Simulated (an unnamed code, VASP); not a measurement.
## One calculation of TiPt3, two programs

```
Ti Pt
1.0
     3.94818    0.00000    0.00000
     0.00000    3.94818    0.00000
     0.00000    0.00000    3.94818
Ti Pt
1 3
Direct
  0.00000 0.00000 0.00000
  0.00000 0.50000 0.50000
  0.50000 0.00000 0.50000
  0.50000 0.50000 0.00000
```

Alike in both runs: functional PBE; k mesh 6 × 6 × 6; occupations gaussian, width 0.1 eV; no spin polarisation.

The unnamed code relaxed the structure, and its values are those at the end. VASP's run is a single point on that final structure, the one shown.

|  | VASP | unnamed code |
| --- | --- | --- |
| version | VASP 6.6.1 | unnamed code |
| potentials or method | VASP PAW PBE potentials, release 64 (Ti_sv, Pt) | scalar-relativistic, plane waves, PAW |
| plane-wave cutoff (eV) | 500 | 420 |
| valence electrons in the cell | 42 | 66 |

|  | VASP | unnamed code | unnamed code less VASP |
| --- | --- | --- | --- |
| gap on the k mesh at the Fermi level (eV) | none | none | - |
| pressure (GPa) | -0.4 | -0.1 | +0.33 |

A gap of «none» marks a metal or a gap that the smearing closes. The functional is the same, so the differences come from potentials, cutoffs and numerics. VASP's potentials hold 42 valence electrons a cell and the unnamed code's 66, so a difference there can come from the potentials and not from the codes.

Neither program's run includes spin-orbit coupling.

Run times:

|  | unnamed code | VASP |
| --- | --- | --- |
| wall time | 15 s | not given |
| run on | 1 thread | 1 core |
| processor | Arm Neoverse V1 | Intel Xeon 8259CL |
| launch command | `dft run input.yaml --threads 1 --pin off --max-ram 2560MiB --backend cpu --events-out ev --progress --plain --runs-dir out` | `mpirun -np 1 vasp_std > vasp.out` |

Each time is that of a single run on a shared host, so it is rough. The unnamed code's time covers its whole relaxation, of 5 steps. The unnamed code was a development build.
